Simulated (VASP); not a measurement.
Crystal: Si.

```
Si
1.0
     0.00000    2.73501    2.73501
     2.73501    0.00000    2.73501
     2.73501    2.73501    0.00000
Si
2
Direct
  0.75000 0.75000 0.75000
  0.50000 0.50000 0.50000
```

Base run:

```yaml
Program: VASP 6.6.1
Functional: PBE
Potentials_or_basis: VASP PAW PBE potentials, release 64 (Si)
Cutoff: 500 eV
k_mesh: 9 × 9 × 9
Occupations: fermi-dirac, width 0.01 eV
Spin: no spin polarisation
```

Its results: band gap on the k mesh 0.62 eV (least direct gap 2.56 eV); pressure -0.1 GPa.

Q: The run is repeated on the same cell with these changes: functional from PBE to LDA; potentials or basis from VASP PAW PBE potentials, release 64 (Si) to VASP PAW LDA potentials, release 64 (Si). What comes out?

A: Band gap on the k mesh 0.52 eV (least direct gap 2.51 eV); pressure -3.3 GPa.

Caveats: an odd mesh through Γ misses points on the zone boundary, where band edges can lie; the cell stands under tension (at least some runs).

Wall time of the runs with 2 atoms in the input: LDA single point, 11 s; PBE single point, 15 s. They ran on one MPI rank of Intel Xeon 8481C. Launch command: `mpirun -np 1 vasp_std > vasp.out`. Each time covers all that its run computed. The hosts were shared with other jobs, which can slow a run.
